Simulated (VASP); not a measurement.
Wanted: the native input for a VASP 6.6.1 run.

```
Task                   : single point
Functional             : PBE
Potentials or basis    : VASP PAW PBE potentials, release 64 (Si, Ni)
Cutoff                 : 520 eV
k mesh                 : 2 × 2 × 2
Occupations            : gaussian, width 0.02 eV
Spin                   : no spin polarisation
Dipole correction      : no
Further INCAR settings : LREAL = Auto; ALGO = Normal; EDIFF = 1e-06; NBANDS = 146
```

The structure of Si54Ni (a cell with a defect) lies in POSCAR:

```
Si54Ni
1.0
    8.2051406440      0.0000000000      8.2051406440
    8.2051406440      8.2051406440      0.0000000000
    0.0000000000      8.2051406440      8.2051406440
Si Ni
54 1
Direct
    0.2485912903      0.2483064689      0.2548569965
    0.2508212338      0.5832441767      0.2502926627
    0.2508205635      0.9157036212      0.2502923581
    0.5835303388      0.2505356811      0.2502922971
    0.5835973090      0.5833091970      0.2498484900
    0.5835309482      0.9157050227      0.2502913221
    0.9159909411      0.2505329999      0.2502941252
    0.9159924645      0.5832433846      0.2502934549
    0.9179214381      0.9176328386      0.2468760242
    0.2513061128      0.2510193413      0.5834794561
    0.2503654829      0.5827845259      0.5841273426
    0.2513068440      0.9142572109      0.5834789686
    0.5830712364      0.2500786506      0.5841294754
    0.5830710536      0.5827824540      0.5841305113
    0.5846008263      0.9172553313      0.5809501880
    0.9145462979      0.2510181226      0.5834809186
    0.9175414325      0.5843124095      0.5809541490
    0.9175418590      0.9172541126      0.5809560380
    0.2501681067      0.2498826759      0.9210474053
    0.2501684114      0.5789624098      0.9210473443
    0.2530704945      0.9144205231      0.9181468456
    0.5792469266      0.2498820665      0.9210500865
    0.5842299612      0.5839481866      0.9156030745
    0.5842295956      0.9162796016      0.9156023432
    0.9147036383      0.2527879887      0.9181503800
    0.9165656417      0.5839457491      0.9156025870
    0.9147044914      0.9144178419      0.9181517206
    0.1658156830      0.1655284241      0.1703819667
    0.1658170846      0.4983348461      0.1703815401
    0.1679382548      0.8326678721      0.1667869034
    0.4986189972      0.1655302522      0.1703837948
    0.5007080534      0.5004228664      0.1657508456
    0.5007073222      0.8331824275      0.1657499925
    0.8329547654      0.1676500208      0.1667899503
    0.8334710271      0.5004203070      0.1657502362
    0.8329548873      0.8326666533      0.1667917784
    0.1649518952      0.1646626863      0.5057862723
    0.1673681244      0.5004136039      0.4996334832
    0.1673689166      0.8326468487      0.4996329348
    0.5007004972      0.1670822061      0.4996334832
    0.5002118401      0.4999251906      0.5000003873
    0.5007015941      0.8326459346      0.4996325082
    0.8329346560      0.1670807436      0.4996350676
    0.8329347170      0.5004129336      0.4996345191
    0.8345819770      0.8342934993      0.4968951389
    0.1707528927      0.1704692900      0.8326157706
    0.1663382822      0.4997264737      0.8342693071
    0.1707547818      0.8262205725      0.8326146128
    0.5000112951      0.1660522420      0.8342716228
    0.5000109904      0.4997248284      0.8342729024
    0.5015834802      0.8340785730      0.8303194662
    0.8265040533      0.1704695947      0.8326185128
    0.8343610789      0.5013001213      0.8303236100
    0.8343603476      0.8340749168      0.8303260475
    0.0517425622      0.0514648095     -0.1546159969
```

These files were run (other wordings do the same):

INCAR

```
PREC     = Accurate       # precision mode
ENCUT    = 520            # plane-wave cutoff, eV
EDIFF    = 1E-6           # SCF threshold, eV
ISMEAR   = 0              # smearing method
SIGMA    = 0.02           # smearing width, eV
LREAL    = Auto         
LASPH    = True           # aspherical terms in the spheres
NELM     = 60             # most SCF steps
ALGO     = Normal         # electronic algorithm
ISIF     = 2              # what is computed and relaxed
LWAVE    = False          # write WAVECAR
LCHARG   = True           # write CHGCAR
GGA      = PE             # functional
LELF     = True           # ELF
LVHAR    = True         
NBANDS   = 146            # bands
LUSENCCL = False
```

KPOINTS

```
regular mesh
0
Gamma
  2 2 2
```

Potentials or basis: VASP PAW PBE potentials, release 64 (Si, Ni).

Launch:

```bash
$ cat potpaw_PBE.64/Si/POTCAR potpaw_PBE.64/Ni/POTCAR > POTCAR
$ mpirun -np 1 vasp_std > vasp.out
```

It gave:

The pressure is 0.3 GPa, the largest force is 0.071 eV/Å and the band gap on the k mesh is 0.33 eV.

Wall time 6.2 min on 1 × NVIDIA H100 80GB with 1 thread of Intel(R) Xeon(R) Platinum 8481C CPU @ 2.70GHz (Sapphire Rapids) (shared host), peak memory 2.1 GiB.
